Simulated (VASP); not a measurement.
Wanted: the native input for a VASP 6.6.1 run.

```yaml
Task: single point
Functional: r2SCAN
Potentials_or_basis: VASP PAW PBE potentials, release 64 (Ga_d, P)
Cutoff: 520 eV
k_mesh: 8 × 8 × 8
Occupations: gaussian, width 0.01 eV
Spin: no spin polarisation
Dipole_correction: no
Further_INCAR_settings: ALGO = Normal; EDIFF = 1e-07; NBANDS = 16
```

Crystal: GaP.

```
Ga P
1.0
     0.03407    2.72540    2.72540
     2.72540    0.03407    2.72540
     2.75947    2.75947    0.00000
Ga P
1 1
Cartesian
  0.0000 0.0000 0.0090
  1.3797 1.3797 1.3537
```

This cell differs from its parent crystal: shear xy strain +2.5%.

The input as run:

POSCAR

```
GaP
1.0
    0.0340674912      2.7253992947      2.7253992947
    2.7253992947      0.0340674912      2.7253992947
    2.7594667859      2.7594667859      0.0000000000
Ga P
1 1
Direct
    0.0016585560      0.0016585560     -0.0016585560
    0.2483414440      0.2483414440      0.2516585560
```

INCAR.step1

```
SYSTEM = GaP
PREC = Accurate ; ENCUT = 520
ISMEAR = 0 ; SIGMA = 0.01
LREAL = .False. ; LASPH = .True.
NELM = 80 ; NBANDS = 16
GGA = PE ; ALGO = Normal
EDIFF = 1E-4 ; LWAVE = .True.
LCHARG = .False.
```

INCAR.step2

```
SYSTEM = GaP
PREC = Accurate ; ENCUT = 520
EDIFF = 1E-7 ; ISMEAR = 0
SIGMA = 0.01 ; LREAL = .False.
LASPH = .True. ; NELM = 80
ALGO = Normal ; ISIF = 2
LWAVE = .False. ; LCHARG = .True.
METAGGA = R2SCAN ; LMIXTAU = .True.
LELF = .True. ; LVHAR = .True.
NBANDS = 16 ; ISTART = 1
```

KPOINTS

```
Automatic mesh
0
Gamma
  8 8 8
  0 0 0
```

Potentials or basis: VASP PAW PBE potentials, release 64 (Ga_d, P).

Launch:

```console
$ cat potpaw_PBE.64/Ga_d/POTCAR potpaw_PBE.64/P/POTCAR > POTCAR
$ cp INCAR.step1 INCAR
$ mpirun -np 1 vasp_std > vasp.out
$ cp INCAR.step2 INCAR
$ mpirun -np 1 vasp_std > vasp.out
```

It gave:

```
Pressure               : 0.0 GPa
Band gap on the k mesh : 1.67 eV, indirect (least direct gap 2.21 eV)
```

Caveat: the cell differs from its parent crystal (shear xy strain +2.5%); the PAW data sets were made with another functional, which shifts forces and pressure a little.

It took 2.1 min on 1 thread of Intel(R) Xeon(R) 6975P-C (Granite Rapids), on a shared host, peak memory 0.21 GiB.
